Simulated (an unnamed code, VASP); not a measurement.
# Two plane-wave programs on Cr

INCAR

```
SYSTEM = Cr
PREC = Accurate ; ENCUT = 500
EDIFF = 1E-6 ; ISMEAR = -1
SIGMA = 0.1 ; LREAL = .False.
LASPH = .True. ; NELM = 120
ALGO = Normal ; ISIF = 2
LWAVE = .False. ; LCHARG = .False.
GGA = RP ; NBANDS = 19
GGA_COMPAT = .False.
```

File KPOINTS:

```
Automatic mesh
0
Gamma
  12 12 12
  0 0 0
```

The input POSCAR:

```
Cr
1.0
    0.0000000000      2.4696352221      2.4696352221
    2.4696352221      0.0000000000      2.4696352221
    2.4696352221      2.4696352221      0.0000000000
Cr
2
Direct
    0.1250000000      0.1250000000      0.1250000000
    0.8750000000      0.8750000000      0.8750000000
```

Input for the unnamed code:

```yaml
crystal:
  lattice:
    - [0.0, 2.4696352221, 2.4696352221]
    - [2.4696352221, 0.0, 2.4696352221]
    - [2.4696352221, 2.4696352221, 0.0]
  atoms:
    - { symbol: Cr, position: [0.125, 0.125, 0.125] }
    - { symbol: Cr, position: [0.875, 0.875, 0.875] }
hamiltonian:
  xc: rpbe
  pseudopotentials:
    kind: paw
    paw:
      Cr: "pseudopotentials/Cr.paw"
basis:
  ecutwfc: 420
  fft_grid_basis: typed
kpoints:
  mp_grid: { grid: [12, 12, 12], shift: [0, 0, 0] }
magnetization:
  spin_polarized: false
scf:
  occupations: { method: fermi_dirac, width: 0.1 }
  lower_state_search: "off"
output:
  stress: true
  write_density: true
  write_potential: true
  elf: true
  volumetric_format: npy
```

Alike in both runs: task single point; functional RPBE; k mesh 12 × 12 × 12; occupations fermi-dirac, width 0.1 eV; no spin polarisation.

|  | VASP | unnamed code |
| --- | --- | --- |
| version | VASP 6.6.1 | unnamed code |
| potentials or method | VASP PAW PBE potentials, release 64 (Cr_pv) | plane waves (420 eV) with PAW, scalar-relativistic |
| plane-wave cutoff (eV) | 500 | 420 |
| valence electrons in the cell | 24 | 28 |

```csv
,VASP,unnamed code,unnamed code less VASP
pressure (GPa),15.8,15.3,-0.48
```

VASP's potentials were made for PBE, not for RPBE. The functional is the same, so the differences come from potentials, cutoffs and numerics. VASP's potentials hold 24 valence electrons a cell and the unnamed code's 28, so a difference there can come from the potentials and not from the codes.
